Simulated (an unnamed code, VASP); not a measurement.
**Se in VASP and in the unnamed code**

```
CELL_PARAMETERS angstrom
5.69987 3.29082 1.48123
-5.69987 3.29082 1.48123
0.00000 -6.58165 1.48123
ATOMIC_POSITIONS crystal
Se 0.28066 0.16251 0.91818
Se 0.91818 0.28066 0.16251
Se 0.16251 0.91818 0.28066
Se 0.71934 0.83749 0.08182
Se 0.08182 0.71934 0.83749
Se 0.83749 0.08182 0.71934
```

Change from the starting cell: volume scaled by 1.01, crystal datasets.

Alike in both runs: task electric field gradients; functional PBE; k mesh 6 × 6 × 6; occupations fermi-dirac, width 0.01 eV; no spin polarisation.

```csv
,VASP,unnamed code
version,VASP 6.6.1,unnamed code
potentials or method,"VASP PAW PBE potentials, release 64 (Se), cutoff 520 eV","all-electron PAW with datasets made for the crystal, scalar-relativistic"
```

|  | VASP | unnamed code | unnamed code less VASP |
| --- | --- | --- | --- |
| gap on the k mesh at the Fermi level (eV) | 1.18 | 1.19 | +0.013 |
| pressure (GPa) | 2.2 | 2.1 | -0.14 |
| traceless stress, the component that is largest in VASP (GPa) | -0.09 | -0.04 | +0.047 |
| rms of the force components (eV/Å) | 0.226 | 0.204 | -0.0226 |
| size of Vzz on the site where it differs most (V/Å²) | 558.2 | 581.0 | +22.85 |

Atom by atom the forces differ by 0.023 eV/Å (rms over components). The unnamed code ran all-electron here, and VASP with PAW potentials.

Time and hardware:

- unnamed code: 8.8 s of wall time on 2 threads of an Intel Xeon Platinum 8488C (Sapphire Rapids), started by `dft run input.yaml --threads 2 --pin off --max-ram 6144MiB --backend cpu --events-out ev --progress --plain --runs-dir out`.

Each run was timed once on a shared host, so it is rough. A time includes anything else that the run computed. The unnamed code was a development build.
